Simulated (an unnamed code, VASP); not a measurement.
## Two plane-wave programs on AlIn3As4

```
Al In As
1.0
     4.04806    0.00000    0.00000
     0.00000    4.04806    0.00000
     0.00000    0.00000   11.44965
Al In As
1 3 4
Direct
  0.50000 0.50000 0.50000
  0.00000 0.00000 0.75000
  0.50000 0.50000 0.00000
  0.00000 0.00000 0.25000
  0.50000 0.00000 0.12500
  0.00000 0.50000 0.37500
  0.50000 0.00000 0.62500
  0.00000 0.50000 0.87500
```

Alike in both runs: task relaxation of cell and atoms; functional PBE; k mesh 4 × 4 × 2; occupations gaussian, width 0.1 eV; no spin polarisation.

|  | VASP | unnamed code |
| --- | --- | --- |
| version | VASP 6.6.1 | unnamed code |
| potentials or method | VASP PAW PBE potentials, release 64 (Al, In_d, As) | scalar-relativistic, plane waves, PAW |
| plane-wave cutoff (eV) | 600 | 420 |
| valence electrons in the cell | 62 | 102 |

The unnamed code gave:

- gap on the k mesh at the Fermi level, each at its own relaxed structure (eV): none
- relaxed volume (Å³/atom): 28.03
- relaxed length of the cell vector where the two differ most in proportion (Å): 12.056

**Question.** Which values does VASP return?

**Answer.** gap on the k mesh at the Fermi level, each at its own relaxed structure (eV): none; relaxed volume (Å³/atom): 28.00; relaxed length of the cell vector where the two differ most in proportion (Å): 12.029.

A gap of «none» marks a metal or a gap that the smearing closes. VASP's potentials hold 62 valence electrons a cell and the unnamed code's 102, so a difference there can come from the potentials and not from the codes.

The k mesh is coarse, so the values compare programs but aren't converged. Noted on VASP's run: the volume moved by over 15 %.

Time and hardware:

- unnamed code: 55 s of wall time on 1 thread of an Intel Xeon at 2.7 GHz, started by `dft run input.yaml --threads 1 --pin off --max-ram 2560MiB --backend cpu --events-out ev --progress --plain --runs-dir out`.

Each run was timed once on a host shared with other jobs, which can slow it. The unnamed code's time covers its whole relaxation, of 5 steps. The unnamed code was a development build.
